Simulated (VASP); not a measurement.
Wanted: the native input for a VASP 6.6.1 run.

- Task: single point
- Functional: PBEsol
- Potentials or basis: VASP PAW PBE potentials, release 64 (Cr_pv)
- Cutoff: 520 eV
- k mesh: 10 × 10 × 16
- Occupations: fermi-dirac, width 0.1 eV
- Spin: no spin polarisation
- Dipole correction: no
- Further INCAR settings: ALGO = Normal; EDIFF = 1e-06; NBANDS = 25

The structure of Cr lies in POSCAR:

```
Cr
1.0
    4.0702432050      0.0000000000      0.0000000000
   -2.0351216025      3.5249340151      0.0000000000
    0.0000000000      0.0000000000      2.1970537059
Cr
3
Direct
    0.0000000000      1.0000000000      0.0000000000
    0.3333333333      0.6666666667      0.5000000000
    0.6666666667      0.3333333333      0.5000000000
```

This isn't the form of Cr at room conditions, which is bcc.

One way to write it, as run:

INCAR

```
ALGO = Normal
EDIFF = 1E-6
ENCUT = 520
GGA = PS
ISIF = 2
ISMEAR = -1
LASPH = T
LCHARG = F
LREAL = F
LWAVE = F
NBANDS = 25
NELM = 80
PREC = Accurate
SIGMA = 0.1
```

KPOINTS

```
k-points
0
Gamma
  10 10 16
```

Potentials or basis: VASP PAW PBE potentials, release 64 (Cr_pv).

Launch:

```bash
$ cat potpaw_PBE.64/Cr_pv/POTCAR > POTCAR
$ mpirun -np 1 vasp_std > vasp.out
```

Results of the run:

| Property | Result |
| --- | --- |
| Pressure | 25.4 GPa |
| Band gap on the k mesh | zero (bands 18 and 19 overlap by 1.10 eV) |

Caveat: the cell stands under pressure; the PAW data sets were made with another functional, which shifts forces and pressure a little; the run has no spin polarisation.

It took 39 s on 1 thread of AMD EPYC 9R45 96-Core Processor (Zen 5), on a shared host, peak memory 0.16 GiB.
